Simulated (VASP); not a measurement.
# Al2Pt (Fm-3m) in VASP: a series of runs, part 2 of 2

VASP 6.6.1. The steps go on from the part before.

**4. Single point, PBE**

This run uses another cell than the first one, of 17.52 Å³/atom.

File INCAR:

```
PREC = Accurate
ENCUT = 500
EDIFF = 1E-6
ISMEAR = 0
SIGMA = 0.1
LREAL = F
LASPH = T
NELM = 120
ALGO = Normal
ISIF = 2
LWAVE = F
LCHARG = T
GGA = PE
LELF = T
LVHAR = T
NBANDS = 15
GGA_COMPAT = F
```

File KPOINTS:

```
Automatic mesh
0
Gamma
  10 10 10
```

File POSCAR:

```
Al2Pt
1.0
    0.0000000000      2.9732435035      2.9732435035
    2.9732435035      0.0000000000      2.9732435035
    2.9732435035      2.9732435035      0.0000000000
Al Pt
2 1
Direct
    0.2500000000      0.2500000000      0.2500000000
    0.7500000000      0.7500000000      0.7500000000
    0.0000000000      0.0000000000      0.0000000000
```

Potentials or basis: VASP PAW PBE potentials, release 64 (Al, Pt).

Launch:

```sh
$ cat potpaw_PBE.64/Al/POTCAR potpaw_PBE.64/Pt/POTCAR > POTCAR
$ mpirun -np 1 vasp_std > vasp.out
```

OUTCAR:

```text
PREC = Accurate
   ENCUT = 500
   EDIFF = 1E-6
   ISMEAR = 0
   LREAL = F
   LASPH = T
   NELM = 120
   ISIF = 2
   GGA = PE

 ion  position               nearest neighbor table
   1  0.250  0.250  0.250-   3 2.57   3 2.57   3 2.57   3 2.57   2 2.97   2 2.97   2 2.97   2 2.97
                             2 2.97   2 2.97
   2  0.750  0.750  0.750-   3 2.57   3 2.57   3 2.57   3 2.57   1 2.97   1 2.97   1 2.97   1 2.97
                             1 2.97   1 2.97
   3  0.000  0.000  0.000-   2 2.57   2 2.57   2 2.57   1 2.57   2 2.57   1 2.57   1 2.57   1 2.57

  LATTYP: Found a face centered cubic cell.
 ALAT       =     5.9464870070

  Lattice vectors:

 A1 = (   0.0000000000,   2.9732435035,   2.9732435035)
 A2 = (   2.9732435035,   0.0000000000,   2.9732435035)
 A3 = (   2.9732435035,   2.9732435035,   0.0000000000)

Analysis of symmetry for initial positions (statically):
=====================================================================
 Subroutine PRICEL returns:
 Original cell was already a primitive cell.

 Routine SETGRP: Setting up the symmetry group for a
 face centered cubic supercell.

 Subroutine GETGRP returns: Found 48 space group operations
 (whereof 48 operations were pure point group operations)
 out of a pool of 48 trial point group operations.

The static configuration has the point symmetry O_h .

Analysis of symmetry for dynamics (positions and initial velocities):
=====================================================================
 Subroutine PRICEL returns:
 Original cell was already a primitive cell.

 Routine SETGRP: Setting up the symmetry group for a
 face centered cubic supercell.

 Subroutine GETGRP returns: Found 48 space group operations
 (whereof 48 operations were pure point group operations)
 out of a pool of 48 trial point group operations.

The dynamic configuration has the point symmetry O_h .

 Subroutine INISYM returns: Found 48 space group operations
 (whereof 48 operations are pure point group operations),
 and found     1 'primitive' translations

----------------------------------------------------------------------------------------
[... 123 lines left out ...]
   IVDW    =     0    specifies the selected vdW correction
   LEPSILON=     F    determine dielectric tensor
   LRPA    =     F    only Hartree local field effects (RPA)
 non-spin polarized calculation
 Gauss-broadening in eV      SIGMA  =   0.10
  energy-cutoff  :      500.00
  volume of cell :       52.57
 maximum number of plane-waves:      1363
   NGX = 15   NGY = 15   NGZ = 15

 number of electron      16.0000000 magnetization

 Free energy of the ion-electron system (eV)
  ---------------------------------------------------
  ext. energy  EPLUGINS =         0.00000000
  ---------------------------------------------------
  free energy    TOTEN  =       -16.26289951 eV

  energy without entropy =      -16.25799010  energy(sigma->0) =      -16.26044480

 E-fermi :   7.6666     XC(G=0): -10.6208

 val. band max:        7.6338044206   @ k =   0.5000   0.3000   0.1000
 cond. band min:       7.7702287168   @ k =   0.2000   0.0000   0.0000
 fundamental gap:      0.1364242962
 Fermi energy:         7.6665919289

 k-point     1 :       0.0000    0.0000    0.0000
  band No.  band energies     occupation
      1      -2.4153      2.00000
      2       2.7289      2.00000
      3       2.7289      2.00000
      4       2.7289      2.00000
      5       4.0644      2.00000
      6       4.0644      2.00000
      7      10.4987      0.00000
      8      11.4925      0.00000
      9      11.4925      0.00000
     10      11.4925      0.00000
     11      12.9900      0.00000
     12      12.9900      0.00000
     13      12.9900      0.00000
     14      13.9541      0.00000
[... 401 lines left out ...]
      2       1.8744      2.00000
      3       3.0486      2.00000
      4       3.5022      2.00000
      5       3.6791      2.00000
      6       4.4220      2.00000
      7       5.3630      2.00000
      8       7.0482      2.00000
      9       7.1133      2.00000
     10      10.8212      0.00000
     11      11.5095      0.00000
     12      15.1765      0.00000
     13      15.8983      0.00000
     14      16.5529      0.00000
     15      17.2957      0.00000

 [... further k-points ...]
[... 5 lines left out ...]
  --------------------------------------------------------------------------------------
  -------------------------------------------------------------------------------------
  Total       -0.0564647     -0.0564647     -0.0564647      0.0000000      0.0000000      0.0000000
  in kB       -1.7209415     -1.7209415     -1.7209415      0.0000000      0.0000000      0.0000000
  external PRESSURE =      -1.7209415 kB  Pullay stress =       0.0000000 kB

 VOLUME and BASIS-vectors are now :
 -----------------------------------------------------------------------------
  energy-cutoff  :      500.00
  volume of cell :       52.57
      direct lattice vectors                 reciprocal lattice vectors
     0.000000000  2.973243503  2.973243503    -0.168166516  0.168166516  0.168166516
     2.973243503  0.000000000  2.973243503     0.168166516 -0.168166516  0.168166516
     2.973243503  2.973243503  0.000000000     0.168166516  0.168166516 -0.168166516

 POSITION                                       TOTAL-FORCE (eV/Angst)
 -----------------------------------------------------------------------------------
      1.48662      1.48662      1.48662        -0.000000     -0.000000      0.000000
      4.45987      4.45987      4.45987         0.000000      0.000000     -0.000000
      0.00000      0.00000      0.00000         0.000000     -0.000000      0.000000
 -----------------------------------------------------------------------------------
    total drift:                                0.000000     -0.000000      0.000000

  FREE ENERGIE OF THE ION-ELECTRON SYSTEM (eV)
  ---------------------------------------------------
  free  energy   TOTEN  =       -16.2628995072 eV

  energy  without entropy=      -16.2579900984  energy(sigma->0) =      -16.26044480
```

OSZICAR:

```text
N       E                     dE             d eps       ncg     rms          rms(c)
DAV:   1     0.456765736954E+02    0.45677E+02   -0.65169E+03  1434   0.881E+02
DAV:   2    -0.154499104309E+02   -0.61126E+02   -0.53963E+02  1719   0.159E+02
DAV:   3    -0.168083909264E+02   -0.13585E+01   -0.13504E+01  1844   0.231E+01
DAV:   4    -0.168195225046E+02   -0.11132E-01   -0.11131E-01  1627   0.247E+00
DAV:   5    -0.168197263136E+02   -0.20381E-03   -0.20381E-03  1958   0.346E-01    0.830E+00
DAV:   6    -0.163732296546E+02    0.44650E+00   -0.18931E+00  1634   0.124E+01    0.217E+00
DAV:   7    -0.162923080614E+02    0.80922E-01   -0.15175E-01  1620   0.367E+00    0.163E+00
DAV:   8    -0.162627077092E+02    0.29600E-01   -0.30760E-02  1662   0.145E+00    0.252E-01
DAV:   9    -0.162627416259E+02   -0.33917E-04   -0.14470E-03  1735   0.324E-01    0.161E-01
DAV:  10    -0.162628989157E+02   -0.15729E-03   -0.26453E-04  1585   0.112E-01    0.164E-02
DAV:  11    -0.162628975357E+02    0.13800E-05   -0.12091E-05  1823   0.328E-02    0.802E-03
DAV:  12    -0.162628995585E+02   -0.20228E-05   -0.46959E-06  1536   0.130E-02    0.161E-03
DAV:  13    -0.162628995072E+02    0.51361E-07   -0.15866E-07  1083   0.359E-03
   1 F= -.16262900E+02 E0= -.16260445E+02  d E =-.490941E-02
```

Wall time 15 s (1 thread of AMD EPYC 9R45 (Zen 5), shared host); peak memory 0.16 GiB.

What came out:

```
Free energy            : -16.2629 eV
Pressure               : -0.2 GPa
Band gap on the k mesh : zero (bands 8 and 9 overlap by 5.38 eV)
```

Caveat: spin-orbit coupling is left out, which moves the levels of the heavy elements.

**5. Summary**

| cell | gap on the mesh (eV) | pressure (GPa) |
| --- | --- | --- |
| a = 4.119 Å, angles 60.0°, 3 atoms | none | 9.0 |
| a = 4.162 Å, angles 60.0°, 3 atoms | none | 4.1 |
| a = 4.205 Å, angles 60.0°, 3 atoms | none | -0.2 |

Alike in all rows: task single point; level PBE; potentials or basis VASP PAW PBE potentials, release 64 (Al, Pt); no spin polarisation; k mesh 10 × 10 × 10; cutoff (eV) 500; smearing gaussian 0.1 eV.

Caveats: spin-orbit coupling is left out, which moves the levels of the heavy elements; the cell stands under pressure (at least some runs).

Absolute energies hang on the potentials; compare differences alone.

The gap in the log of VASP goes by the Fermi energy; the results here count the filled bands.